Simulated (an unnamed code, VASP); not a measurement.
# PbF2 in VASP and in the unnamed code

```
Pb F
1.0
     0.00000    2.94581    3.07719
     2.94581    0.00000    3.07719
     2.94581    2.94581    0.00000
Pb F
1 2
Cartesian
  0.0000 0.0000 0.0000
  1.4729 1.4729 1.5386
  4.4187 4.4187 4.6158
```

Change from the starting cell: uniaxial_z strain +4.5%.

Alike in both runs: task single point; functional PBE; k mesh 8 × 8 × 8; occupations fermi-dirac, width 0.02 eV; no spin polarisation.

|  | VASP | unnamed code |
| --- | --- | --- |
| version | VASP 6.6.1 | unnamed code |
| potentials or method | VASP PAW PBE potentials, release 64 (Pb_d, F) | plane waves, PAW |
| plane-wave cutoff (eV) | 600 | 420 |
| valence electrons in the cell | 28 | 28 |

|  | VASP | unnamed code | unnamed code less VASP |
| --- | --- | --- | --- |
| gap on the k mesh at the Fermi level (eV) | 4.31 | 4.31 | +0.003 |
| pressure (GPa) | 0.5 | 0.7 | +0.25 |
| traceless stress, the component that is largest in VASP (GPa) | -1.58 | -1.58 | +0.006 |

Neither program's run includes spin-orbit coupling.

Cost of the runs:

|  | VASP | unnamed code |
| --- | --- | --- |
| wall time | not given | 1.1 s |
| run on | 1 core | 4 threads |
| processor | Intel Xeon 6975P-C (Granite Rapids) | Arm Neoverse V1 |
| launch command | `mpirun -np 1 vasp_std > vasp.out` | `dft run input.yaml --threads 4 --pin off --max-ram 5529MiB --backend cpu --events-out ev --progress --plain --runs-dir out` |

Each run was timed once on a host shared with other jobs, which can slow it. A run may also have computed things that aren't shown. The unnamed code was a development build.
